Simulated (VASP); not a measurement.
Crystal: Pb.

```
Pb
1.0
    -1.97966    1.97966    1.97966
     1.97966   -1.97966    1.97966
     1.97966    1.97966   -1.97966
Pb
1
Direct
  0.00000 0.00000 0.00000
```

This isn't the form of Pb at room conditions, which is fcc.

| Property | Result |
| --- | --- |
| Program | VASP 6.6.1 |
| Task | relaxation of cell and atoms |
| Functional | HSE06 |
| Potentials or basis | VASP PAW PBE potentials, release 64 (Pb_d) |
| Cutoff | 600 eV |
| k mesh | 5 × 5 × 5 |
| Occupations | fermi-dirac, width 0.05 eV |
| Spin | no spin polarisation |

At the start: pressure 1.7 GPa; volume 31.03 Å³/atom.

Task: How do energy, volume and symmetry change on relaxing?

Result: Over 11 steps the energy falls by 5.8 meV/atom and the volume is 32.17 Å³/atom (+3.7 %); space group Im-3m (No. 229, to 0.1 Å) before and after.

The path:
```tsv
step	energy change (eV)	largest force (eV/Å)	pressure (GPa)	volume (Å³)
1	0.0000	0.0000	1.66	31.03
2	-0.0054	0.0000	-0.33	32.50
3	-0.0058	0.0000	-0.08	32.20
4	-0.0058	0.0000	-0.08	32.14
5	-0.0047	0.0000	0.64	31.67
6	-0.0058	0.0000	0.23	32.09
7	-0.0058	0.0000	0.14	32.12
8	-0.0058	0.0000	0.12	32.13
9	-0.0058	0.0000	0.08	32.16
10	-0.0058	0.0000	0.10	32.17
11	-0.0058	0.0000	0.04	32.17
```

Final structure:
```
Pb
1.0
    -2.00363    2.00363    2.00363
     2.00363   -2.00363    2.00363
     2.00363    2.00363   -2.00363
Pb
1
Direct
  0.00000 0.00000 0.00000
```

Caveat: the k points lie up to 0.44 Å⁻¹ apart in the final cell, too coarse for converged energies and pressures of a metal; the PAW data sets were made with another functional, which shifts forces and pressure a little.

The HSE06 cell relaxation behind this needed 55 min (wall time) on one MPI rank of Intel Xeon Platinum 8488C (Sapphire Rapids). Command: `mpirun -np 1 vasp_std > vasp.out`. The host was shared with other jobs, which can slow a run.
